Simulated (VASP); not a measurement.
# VGe3 (Pm-3n) in VASP: single point with r2SCAN

Aim: the single point of VGe3 with r2SCAN.

Program: VASP 6.6.1. These are calculated values, not measurements. Logs are shortened: lines on timing, memory, paths and dates and some standing lists are left out, and cuts for length are marked.

### 1 The cell of the first run

Symmetry: Pm-3n, No. 223, cubic system. Conventional cell: a = 4.812 Å, b = 4.812 Å, c = 4.812 Å, α = 90.00°, β = 90.00°, γ = 90.00°. Ge (site symmetry -4m2) has 10 Ge at 2.41 to 2.95 Å and 4 V at 2.69 Å within 3.2 Å. V (site symmetry m-3) has 12 Ge at 2.69 Å within 3.5 Å.

### 2 Single point, r2SCAN

Contents of POSCAR:

```
VGe3
1.0
    4.8117550000      0.0000000000      0.0000000000
    0.0000000000      4.8117550000      0.0000000000
    0.0000000000      0.0000000000      4.8117550000
Ge V
6 2
Direct
    0.2500000000      0.0000000000      0.5000000000
    0.5000000000      0.7500000000      0.0000000000
    0.7500000000      0.0000000000      0.5000000000
    0.5000000000      0.2500000000      0.0000000000
    0.0000000000      0.5000000000      0.7500000000
    0.0000000000      0.5000000000      0.2500000000
    0.0000000000      0.0000000000      0.0000000000
    0.5000000000      0.5000000000      0.5000000000
```

Contents of INCAR.step1:

```
SYSTEM = VGe3
  ALGO = Normal
  EDIFF = 1E-5
  ENCUT = 550
  GGA = PE
  GGA_COMPAT = .FALSE.
  ISMEAR = -1
  LASPH = .TRUE.
  LCHARG = .FALSE.
  LREAL = .FALSE.
  LWAVE = .TRUE.
  NBANDS = 65
  NELM = 120
  PREC = Accurate
  SIGMA = 0.1
```

Contents of INCAR.step2:

```
SYSTEM = VGe3
  ALGO = Normal
  EDIFF = 1E-6
  ENCUT = 550
  GGA_COMPAT = .FALSE.
  ISIF = 2
  ISMEAR = -1
  ISTART = 1
  LASPH = .TRUE.
  LCHARG = .FALSE.
  LMIXTAU = .TRUE.
  LREAL = .FALSE.
  LWAVE = .FALSE.
  METAGGA = R2SCAN
  NBANDS = 65
  NELM = 120
  PREC = Accurate
  SIGMA = 0.1
```

Contents of KPOINTS:

```
k-points
0
G
  7 7 7
  0 0 0
```

Potentials or basis: VASP PAW PBE potentials, release 64 (Ge_d, V_sv).

Launch:

```
$ cat potpaw_PBE.64/Ge_d/POTCAR potpaw_PBE.64/V_sv/POTCAR > POTCAR
$ cp INCAR.step1 INCAR
$ mpirun -np 1 vasp_std > vasp.out
$ cp INCAR.step2 INCAR
$ mpirun -np 1 vasp_std > vasp.out
```

OUTCAR:

```text
SYSTEM = VGe3
   EDIFF = 1E-6
   ENCUT = 550
   ISIF = 2
   ISMEAR = -1
   ISTART = 1
   LASPH = .TRUE.
   LREAL = .FALSE.
   METAGGA = R2SCAN
   NELM = 120
   PREC = Accurate

 ion  position               nearest neighbor table
   1  0.250  0.000  0.500-   3 2.41   3 2.41   8 2.69   7 2.69   8 2.69   7 2.69
   2  0.500  0.750  0.000-   4 2.41   4 2.41   8 2.69   8 2.69   7 2.69   7 2.69
   3  0.750  0.000  0.500-   1 2.41   1 2.41   8 2.69   7 2.69   8 2.69   7 2.69
   4  0.500  0.250  0.000-   2 2.41   2 2.41   8 2.69   8 2.69   7 2.69   7 2.69
   5  0.000  0.500  0.750-   6 2.41   6 2.41   8 2.69   7 2.69   7 2.69   8 2.69
   6  0.000  0.500  0.250-   5 2.41   5 2.41   8 2.69   7 2.69   7 2.69   8 2.69
   7  0.000  0.000  0.000-   1 2.69   2 2.69   3 2.69   4 2.69   5 2.69   6 2.69   1 2.69   3 2.69
                             5 2.69   6 2.69   2 2.69   4 2.69
   8  0.500  0.500  0.500-   1 2.69   2 2.69   3 2.69   4 2.69   5 2.69   6 2.69   2 2.69   4 2.69
                             1 2.69   3 2.69   5 2.69   6 2.69

  LATTYP: Found a simple cubic cell.
 ALAT       =     4.8117550000

  Lattice vectors:

 A1 = (   4.8117550000,   0.0000000000,   0.0000000000)
 A2 = (   0.0000000000,   4.8117550000,   0.0000000000)
 A3 = (   0.0000000000,   0.0000000000,   4.8117550000)

Analysis of symmetry for initial positions (statically):
=====================================================================
 Subroutine PRICEL returns:
 Original cell was already a primitive cell.

 Routine SETGRP: Setting up the symmetry group for a
 simple cubic supercell.

 Subroutine GETGRP returns: Found 48 space group operations
 (whereof 24 operations were pure point group operations)
 out of a pool of 48 trial point group operations.

The static configuration has the point symmetry T_h .
 The point group associated with its full space group is O_h .

Analysis of symmetry for dynamics (positions and initial velocities):
=====================================================================
 Subroutine PRICEL returns:
 Original cell was already a primitive cell.

 Routine SETGRP: Setting up the symmetry group for a
 simple cubic supercell.

 Subroutine GETGRP returns: Found 48 space group operations
 (whereof 24 operations were pure point group operations)
 out of a pool of 48 trial point group operations.

The dynamic configuration has the point symmetry T_h .
 The point group associated with its full space group is O_h .

 Subroutine INISYM returns: Found 48 space group operations
 (whereof 24 operations are pure point group operations),
 and found     1 'primitive' translations

----------------------------------------------------------------------------------------

                                     Primitive cell

  volume of cell :     111.4065

  direct lattice vectors                    reciprocal lattice vectors
     4.811755000  0.000000000  0.000000000     0.207824380  0.000000000  0.000000000
     0.000000000  4.811755000  0.000000000     0.000000000  0.207824380  0.000000000
     0.000000000  0.000000000  4.811755000     0.000000000  0.000000000  0.207824380

  length of vectors
     4.811755000  4.811755000  4.811755000     0.207824380  0.207824380  0.207824380

  position of ions in fractional coordinates (direct lattice)
     0.250000000  0.000000000  0.500000000
     0.500000000  0.750000000  0.000000000
     0.750000000  0.000000000  0.500000000
     0.500000000  0.250000000  0.000000000
     0.000000000  0.500000000  0.750000000
     0.000000000  0.500000000  0.250000000
     0.000000000  0.000000000  0.000000000
     0.500000000  0.500000000  0.500000000

  ion indices of the primitive-cell ions
   primitive index   ion index
                 1           1
                 2           2
                 3           3
                 4           4
                 5           5
                 6           6
                 7           7
                 8           8

----------------------------------------------------------------------------------------

 KPOINTS: k-points

Automatic generation of k-mesh.
 Grid dimensions read from file:
 generate k-points for:    7    7    7

 Generating k-lattice:

  Cartesian coordinates                     Fractional coordinates (reciprocal lattice)
     0.029689197  0.000000000  0.000000000     0.142857143  0.000000000  0.000000000
     0.000000000  0.029689197  0.000000000     0.000000000  0.142857143  0.000000000
     0.000000000  0.000000000  0.029689197     0.000000000  0.000000000  0.142857143

  Length of vectors
     0.029689197  0.029689197  0.029689197

  Shift w.r.t. Gamma in fractional coordinates (k-lattice)
     0.000000000  0.000000000  0.000000000

 Subroutine IBZKPT returns following result:
 ===========================================

 Found     20 irreducible k-points:

 Following reciprocal coordinates:
            Coordinates               Weight
  0.000000  0.000000  0.000000      1.000000
  0.142857  0.000000  0.000000      6.000000
  0.285714  0.000000  0.000000      6.000000
  0.428571  0.000000  0.000000      6.000000
  0.142857  0.142857  0.000000     12.000000
  0.285714  0.142857  0.000000     24.000000
[... 12 lines left out ...]
  0.428571  0.428571  0.285714     24.000000
  0.428571  0.428571  0.428571      8.000000
   k-points           NKPTS =     20   k-points in BZ     NKDIM =     20   number of bands    NBANDS=     65
   number of dos      NEDOS =    301   number of ions     NIONS =      8
   total plane-waves  NPLWV =  64000
   dimension x,y,z NGX =    40 NGY =   40 NGZ =   40
   dimension x,y,z NGXF=    80 NGYF=   80 NGZF=   80
   ions per type =               6   2
   NGX,Y,Z   is equivalent  to a cutoff of  13.82, 13.82, 13.82 a.u.
   NGXF,Y,Z  is equivalent  to a cutoff of  27.64, 27.64, 27.64 a.u.
 SYSTEM =  VGe3
   PREC   = accura    normal or accurate (medium, high low for compatibility)
   ISTART =      1    job   : 0-new  1-cont  2-samecut
   ICHARG =      0    charge: 1-file 2-atom 10-const
   ISPIN  =      1    spin polarized calculation?
   LNONCOLLINEAR =      F non collinear calculations
   LSORBIT =      F    spin-orbit coupling
   LASPH  =      T    aspherical Exc in radial PAW
   ENCUT  =  550.0 eV  40.42 Ry    6.36 a.u.   9.20  9.20  9.20*2*pi/ulx,y,z
   NELM   =    120;   NELMIN=  2; NELMDL=  0     # of ELM steps
   EDIFF  = 0.1E-05   stopping-criterion for ELM
   LREAL  =      F    real-space projection
   EDIFFG = 0.1E-04   stopping-criterion for IOM
   NSW    =      0    number of steps for IOM
   IBRION =     -1    ionic relax: 0-MD 1-quasi-New 2-CG
   NFREE  =      0    steps in history (QN), initial steepest desc. (CG)
   ISIF   =      2    stress and relaxation
   ISYM   =      2    0-nonsym 1-usesym 2-fastsym
   POTIM  = 0.5000    time-step for ionic-motion
   TEBEG  =    0.0;   TEEND  =   0.0 temperature during run
   PSTRESS=    0.0 pullay stress
   NELECT =     110.0000    total number of electrons
   NUPDOWN=      -1.0000    fix difference up-down
   EMIN   =  10.00;   EMAX   =-10.00  energy-range for DOS
   EFERMI =   0.00;   METHOD = LEGACY
   ISMEAR =    -1;   SIGMA  =   0.10  broadening in eV -4-tet -1-fermi 0-gaus
   EFERMI_NEDOS =   21; number of points for ismear=-14 and -15
   IALGO  =     38    algorithm
   IMIX   =      4    mixing-type and parameters
     AMIX     =   0.40;   BMIX     =  1.00
     AMIX_MAG =   1.60;   BMIX_MAG =  1.00
  volume/ion in A,a.u.               =      13.93        93.98
  Fermi-wavevector in a.u.,A,eV,Ry     =   1.630180  3.080593 36.157302  2.657487
  Thomas-Fermi vector in A             =   2.722524
   LORBIT       =      0    0 simple, 1 ext, 2 COOP (PROOUT), +10 PAW based schemes
   METAGGA = R2SCAN    functional components
   LHFCALC =     F    Hartree Fock is set to
   AEXX    =    0.0000 exact exchange contribution
   IVDW    =     0    specifies the selected vdW correction
   LEPSILON=     F    determine dielectric tensor
   LRPA    =     F    only Hartree local field effects (RPA)
 non-spin polarized calculation
  energy-cutoff  :      550.00
  volume of cell :      111.41
 maximum number of plane-waves:      3274
 NGX is ok and might be reduce to    40

 number of electron     110.0000039 magnetization

 Free energy of the ion-electron system (eV)
  ---------------------------------------------------
  ext. energy  EPLUGINS =         0.00000000
  ---------------------------------------------------
  free energy    TOTEN  =      -107.88493003 eV

  energy without entropy =     -107.59201155  energy(sigma->0) =     -107.73847079

 E-fermi :  10.1772     XC(G=0): -14.1990

 val. band max:       10.1583589270   @ k =   0.4286   0.1429   0.0000
 cond. band min:      10.1830822626   @ k =   0.2857   0.2857   0.2857
 fundamental gap:      0.0247233356
 Fermi energy:        10.1771813476

 k-point     1 :       0.0000    0.0000    0.0000
  band No.  band energies     occupation
      1     -56.4058      2.00000
      2     -56.4051      2.00000
      3     -29.1947      2.00000
      4     -29.1947      2.00000
      5     -29.1947      2.00000
      6     -29.1880      2.00000
[... 57 lines left out ...]
     64      14.7419      0.00000
     65      14.7419      0.00000

 k-point     2 :       0.1429    0.0000    0.0000
  band No.  band energies     occupation
      1     -56.4058      2.00000
      2     -56.4051      2.00000
      3     -29.1947      2.00000
      4     -29.1943      2.00000
      5     -29.1943      2.00000
      6     -29.1886      2.00000
[... 57 lines left out ...]
     64      14.7453      0.00000
     65      15.0082      0.00000

 k-point     3 :       0.2857    0.0000    0.0000
  band No.  band energies     occupation
      1     -56.4056      2.00000
      2     -56.4052      2.00000
      3     -29.1944      2.00000
      4     -29.1933      2.00000
      5     -29.1933      2.00000
      6     -29.1902      2.00000
[... 1145 lines left out ...]
     64      14.3850      0.00000
     65      14.5105      0.00000

 k-point    20 :       0.4286    0.4286    0.4286
  band No.  band energies     occupation
      1     -56.4054      2.00000
      2     -56.4054      2.00000
      3     -29.1943      2.00000
      4     -29.1934      2.00000
      5     -29.1934      2.00000
      6     -29.1913      2.00000
[... 57 lines left out ...]
     64      14.0465      0.00000
     65      14.4552      0.00000

------------------------ aborting loop because EDIFF is reached ----------------------------------------

  FORCE on cell =-STRESS in cart. coord.  units (eV):
  Direction    XX          YY          ZZ          XY          YZ          ZX
  --------------------------------------------------------------------------------------
  -------------------------------------------------------------------------------------
  Total       12.6112388     12.6112388     12.6112388      0.0000000      0.0000000      0.0000000
  in kB      181.3668100    181.3668100    181.3668100      0.0000000      0.0000000      0.0000000
  external PRESSURE =     181.3668100 kB  Pullay stress =       0.0000000 kB

 VOLUME and BASIS-vectors are now :
 -----------------------------------------------------------------------------
  energy-cutoff  :      550.00
  volume of cell :      111.41
      direct lattice vectors                 reciprocal lattice vectors
     4.811755000  0.000000000  0.000000000     0.207824380  0.000000000  0.000000000
     0.000000000  4.811755000  0.000000000     0.000000000  0.207824380  0.000000000
     0.000000000  0.000000000  4.811755000     0.000000000  0.000000000  0.207824380

 POSITION                                       TOTAL-FORCE (eV/Angst)
 -----------------------------------------------------------------------------------
      1.20294      0.00000      2.40588        -0.000000      0.000000      0.000000
      2.40588      3.60882      0.00000         0.000000      0.000000     -0.000000
      3.60882      0.00000      2.40588         0.000000     -0.000000     -0.000000
      2.40588      1.20294      0.00000         0.000000     -0.000000      0.000000
      0.00000      2.40588      3.60882         0.000000      0.000000      0.000000
      0.00000      2.40588      1.20294        -0.000000      0.000000      0.000000
      0.00000      0.00000      0.00000        -0.000000     -0.000000      0.000000
      2.40588      2.40588      2.40588        -0.000000     -0.000000      0.000000
 -----------------------------------------------------------------------------------
    total drift:                               -0.000000     -0.000000      0.000000

  FREE ENERGIE OF THE ION-ELECTRON SYSTEM (eV)
  ---------------------------------------------------
  free  energy   TOTEN  =      -107.8849300289 eV

  energy  without entropy=     -107.5920115536  energy(sigma->0) =     -107.73847079
```

Wall time 16 min (1 thread of Oxide Virtual Turin-like, shared host); peak memory 0.29 GiB.

Results:

```yaml
Free_energy: -107.8849 eV
Pressure: 18.1 GPa
Band_gap_on_the_k_mesh: zero (bands 55 and 56 overlap by 0.54 eV)
```

Caveat: the cell stands under pressure; the PAW data sets were made with another functional, which shifts forces and pressure a little.

The gap in the log of VASP goes by the Fermi energy; the results here count the filled bands.